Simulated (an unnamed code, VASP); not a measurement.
One calculation of InGa3AsP, two programs

```
In Ga P As
1.0
     4.01444    0.00000    0.00000
    -2.00722    3.47660    0.00000
     0.00000    0.00000    9.07393
In Ga P As
1 3 1 1
Cartesian
  0.0000 0.0000 0.4109
  2.0072 0.0000 1.1862
  -1.0036 1.7383 1.1862
  1.0036 1.7383 1.1862
  0.0000 0.0000 4.3425
  0.0000 0.0000 6.6863
```

Alike in both runs: task single point; functional PBE; k mesh 6 × 6 × 2; occupations gaussian, width 0.1 eV; no spin polarisation.

|  | VASP | unnamed code |
| --- | --- | --- |
| version | VASP 6.6.1 | unnamed code |
| potentials or method | VASP PAW PBE potentials, release 64 (In_d, Ga_d, P, As) | scalar-relativistic, plane waves, PAW |
| plane-wave cutoff (eV) | 520 | 420 |
| valence electrons in the cell | 62 | 72 |

VASP gave:

```
gap on the k mesh at the Fermi level (eV) : none
rms of the force components (eV/Å)        : 4.454
```

Q: Estimate the unnamed code's values.

A: gap on the k mesh at the Fermi level (eV): none; rms of the force components (eV/Å): 4.419.

Atom by atom the forces differ by 0.035 eV/Å (rms over components). A gap of «none» marks a metal or a gap that the smearing closes. VASP's potentials hold 62 valence electrons a cell and the unnamed code's 72, so a difference there can come from the potentials and not from the codes.

How long it took:

- unnamed code: 16 s of wall time on 1 thread of an Intel Xeon at 2.5 GHz (Skylake/Cascade Lake), started by `dft run input.yaml --threads 1 --pin off --max-ram 2560MiB --backend cpu --events-out ev --progress --plain --runs-dir out`.

Each run was timed once on a host shared with other jobs, which can slow it. A run may also have computed things that aren't shown. The unnamed code was a development build.
